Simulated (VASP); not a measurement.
A run of VASP 6.6.1 is set up as follows.

The input INCAR:

```
  ALGO = Normal
  EDIFF = 1E-7
  EDIFFG = -0.03
  ENCUT = 520
  GGA = PS
  GGA_COMPAT = False
  IBRION = 2
  ISIF = 2
  ISMEAR = -1
  ISYM = -1
  KPAR = 1
  LASPH = True
  LCHARG = False
  LREAL = Auto
  LWAVE = False
  NELECT = 568.0
  NELM = 120
  NELMIN = 4
  NSW = 100
  PREC = Accurate
  SIGMA = 0.05
```

KPOINTS

```
explicit points
1
Reciprocal
  0.25000000   0.25000000   0.25000000 1
```

The input POSCAR:

```
Al48O71
1.0
    9.5478620000      0.0000000000      0.0000000000
   -4.7739310000      8.2686910000      0.0000000000
    0.0000000000      0.0000000000     13.0135760000
Al O
48 71
Direct
    0.3331700000      0.1665090000      0.1844470000
    0.3350030000      0.6699150000      0.1847680000
    0.8328770000      0.1673180000      0.1832560000
    0.8331590000      0.6703930000      0.1871750000
    0.1649030000      0.3336080000      0.0175110000
    0.1672810000      0.8344630000      0.0197570000
[... 111 lines left out ...]
    0.6647790000      0.4890650000      0.9165820000
    0.6667760000      0.9852130000      0.9164140000
```

Potentials or basis: VASP PAW PBE potentials, release 64 (Al, O).

The run is started by

```sh
$ cat potpaw_PBE.64/Al/POTCAR potpaw_PBE.64/O/POTCAR > POTCAR
$ mpirun -np 8 vasp_std > vasp.out
```

Q: Estimate the energy gained by relaxing.

A: 38.1 meV/atom.

Forces on the atoms (eV/Å):
```
Al   0.002  0.003 -0.002
Al  -0.001  0.014 -0.016
Al   0.012  0.007 -0.009
Al   0.005 -0.016  0.008
Al  -0.013  0.010 -0.011
Al   0.014 -0.012 -0.009
Al   0.008  0.005 -0.003
Al  -0.010  0.013 -0.004
Al   0.011 -0.001  0.002
Al   0.018 -0.006 -0.001
Al   0.015 -0.001  0.011
Al  -0.009  0.005  0.002
Al   0.005  0.001  0.000
Al   0.008 -0.010  0.009
Al   0.006 -0.002 -0.002
Al  -0.004  0.002  0.014
Al   0.000 -0.001 -0.002
Al   0.012 -0.015  0.005
Al   0.008 -0.002  0.002
Al  -0.002  0.000  0.009
Al  -0.015  0.006  0.003
Al   0.011  0.003 -0.003
Al   0.015 -0.006 -0.005
Al  -0.004  0.008 -0.006
Al  -0.008 -0.001  0.004
Al   0.006  0.003 -0.001
Al  -0.003 -0.005  0.006
Al  -0.007  0.007  0.004
Al  -0.023  0.009 -0.005
Al   0.001 -0.003 -0.003
Al   0.004 -0.002 -0.002
Al  -0.007  0.016 -0.008
Al  -0.002  0.005  0.005
Al   0.003  0.006 -0.009
Al  -0.002 -0.005  0.009
Al  -0.010 -0.008 -0.006
Al   0.010  0.007  0.004
Al   0.006 -0.010 -0.004
Al   0.002 -0.002  0.008
Al  -0.009 -0.019  0.010
Al   0.009  0.003 -0.006
Al  -0.005  0.013  0.002
Al   0.006  0.004  0.002
Al  -0.002 -0.005 -0.006
Al  -0.007  0.004  0.003
Al   0.001 -0.007  0.002
Al   0.003 -0.003 -0.001
Al  -0.021  0.011  0.002
O    0.005 -0.010 -0.004
O   -0.002 -0.017  0.002
O    0.007 -0.005  0.007
O    0.001  0.003 -0.001
O   -0.009  0.014  0.003
O    0.018 -0.007  0.004
O    0.004 -0.003  0.007
O   -0.008  0.003  0.003
O    0.006 -0.009  0.006
O    0.005  0.004 -0.003
O   -0.008 -0.012  0.001
O    0.010  0.001  0.004
O    0.011 -0.010 -0.001
O    0.000  0.001  0.008
O    0.010 -0.001  0.001
O    0.012 -0.007  0.003
O    0.009  0.000  0.003
O   -0.005 -0.001 -0.003
O   -0.012  0.010  0.002
O    0.003 -0.001  0.001
O   -0.005 -0.004 -0.006
O    0.002 -0.011 -0.008
O   -0.005 -0.001 -0.002
O    0.001 -0.019 -0.014
O   -0.002 -0.010  0.002
O    0.003  0.005 -0.001
O    0.007  0.013 -0.001
O    0.009  0.002 -0.005
O    0.020  0.006 -0.013
O    0.003 -0.009  0.020
O   -0.003  0.003 -0.012
O    0.003  0.002 -0.004
O   -0.014  0.015  0.000
O   -0.016  0.005 -0.008
O    0.000  0.006  0.002
O   -0.008  0.001  0.001
O   -0.006  0.019  0.011
O   -0.004 -0.001 -0.008
O   -0.007  0.003 -0.005
O   -0.005  0.003  0.005
O    0.004  0.004  0.001
O    0.006  0.005  0.002
O   -0.006 -0.002  0.005
O   -0.009 -0.004  0.006
O    0.009  0.003 -0.010
O   -0.006 -0.002  0.009
O    0.003 -0.001  0.003
O   -0.013 -0.011 -0.002
O    0.003 -0.008 -0.015
O    0.002  0.006  0.002
O    0.003 -0.004 -0.009
O    0.011 -0.008 -0.006
O   -0.003 -0.011  0.008
O    0.002  0.013 -0.008
O    0.008 -0.005  0.003
O   -0.008 -0.007  0.001
O   -0.016  0.014 -0.016
O   -0.005  0.003  0.005
O    0.006  0.003  0.006
O   -0.015 -0.002  0.001
O   -0.002  0.002  0.007
O   -0.004 -0.005 -0.005
O    0.009  0.011 -0.002
O    0.000 -0.005 -0.008
O   -0.014  0.006  0.006
O   -0.018  0.013  0.009
O    0.009 -0.004  0.000
O    0.000 -0.001  0.000
O   -0.012 -0.012  0.007
O   -0.001  0.009  0.002
O   -0.012  0.001  0.001
```

Caveat: the cell carries a net charge on a neutralising background, which shifts energy and pressure; the PAW data sets were made with another functional, which shifts forces and pressure a little.

Cost: the PBEsol relaxation behind this (119 atoms in its input) needed 31 min on 8 MPI ranks of Intel Xeon Platinum 8488C (Sapphire Rapids). The host was shared with other jobs, which can slow a run.
